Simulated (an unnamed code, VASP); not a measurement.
MgCd3O4: VASP beside the unnamed code

File INCAR:

```
ALGO = Normal
EDIFF = 1E-6
EDIFFG = -0.04
ENCUT = 600
GGA = PE
IBRION = 2
ISIF = 3
ISMEAR = 0
LASPH = T
LCHARG = F
LREAL = F
LWAVE = F
NELM = 60
NSW = 90
PREC = Accurate
SIGMA = 0.1
```

The input KPOINTS:

```
k-points
0
Gamma
  4 4 4
```

POSCAR

```
MgCd3O4
1.0
    5.0032808900      0.0000000000      0.0000000000
    0.0000000000      5.0032808900      0.0000000000
    0.0000000000      0.0000000000      5.0032808900
Mg Cd O
1 3 4
Direct
    0.5000000000      0.5000000000      0.5000000000
    0.5000000000      0.0000000000      0.0000000000
    0.0000000000      0.0000000000      0.5000000000
    0.0000000000      0.5000000000      0.0000000000
    0.0000000000      0.5000000000      0.5000000000
    0.5000000000      0.5000000000      0.0000000000
    0.0000000000      0.0000000000      0.0000000000
    0.5000000000      0.0000000000      0.5000000000
```

Input for the unnamed code:

```yaml
crystal:
  lattice:
    - [5.00328089, 0.0, 0.0]
    - [0.0, 5.00328089, 0.0]
    - [0.0, 0.0, 5.00328089]
  atoms:
    - { symbol: Mg, position: [0.5, 0.5, 0.5] }
    - { symbol: Cd, position: [0.5, 0.0, 0.0] }
    - { symbol: Cd, position: [0.0, 0.0, 0.5] }
    - { symbol: Cd, position: [0.0, 0.5, 0.0] }
    - { symbol: O, position: [0.0, 0.5, 0.5] }
    - { symbol: O, position: [0.5, 0.5, 0.0] }
    - { symbol: O, position: [0.0, 0.0, 0.0] }
    - { symbol: O, position: [0.5, 0.0, 0.5] }
basis:
  ecutwfc: 420
kpoints:
  mp_grid: { grid: [4, 4, 4] }
hamiltonian:
  xc: pbe
scf:
  occupations: { method: gaussian, width: 0.1 }
  lower_state_search: "off"
output:
  forces: true
  stress: true
  eigenvalues: true
relax:
  adjacent_minimum: "off"
  f_tol: 0.04
  max_steps: 70
  cell: { stress_tol: 0.4 }
```

Alike in both runs: task relaxation of cell and atoms; functional PBE; k mesh 4 × 4 × 4; occupations gaussian, width 0.1 eV; no spin polarisation.

```csv
,VASP,unnamed code
version,VASP 6.6.1,unnamed code
potentials or method,"VASP PAW PBE potentials, release 64 (Mg, Cd, O), cutoff 600 eV","scalar-relativistic, plane waves, PAW"
valence electrons in the cell,62,94
```

The unnamed code gave:

* gap on the k mesh at the Fermi level, each at its own relaxed structure (eV): none
* relaxed volume (Å³/atom): 12.82
* relaxed cell length with the largest relative difference (Å): 4.681

Problem. Estimate VASP's values.

Solution. gap on the k mesh at the Fermi level, each at its own relaxed structure (eV): none; relaxed volume (Å³/atom): 12.90; relaxed cell length with the largest relative difference (Å): 4.690.

A gap of «none» marks a metal or a gap that the smearing closes. VASP's potentials hold 62 valence electrons a cell and the unnamed code's 94, so a difference there can come from the potentials and not from the codes.

Noted on VASP's run: the volume moved by over 15 %.

Run times:

|  | VASP | unnamed code |
| --- | --- | --- |
| wall time | not given | 20 s |
| run on | 1 core | 1 thread |
| processor | Intel Xeon Platinum 8488C (Sapphire Rapids) | AMD EPYC 7R43 (Zen 3) |
| launch command | `mpirun -np 1 vasp_std > vasp.out` | `dft run input.yaml --threads 1 --pin off --max-ram 2560MiB --backend cpu --events-out ev --progress --plain --runs-dir out` |

Each run was timed once on a host shared with other jobs, which can slow it. The unnamed code's time covers its whole relaxation, of 7 steps. The unnamed code was a development build. These times show the scale of the cost.
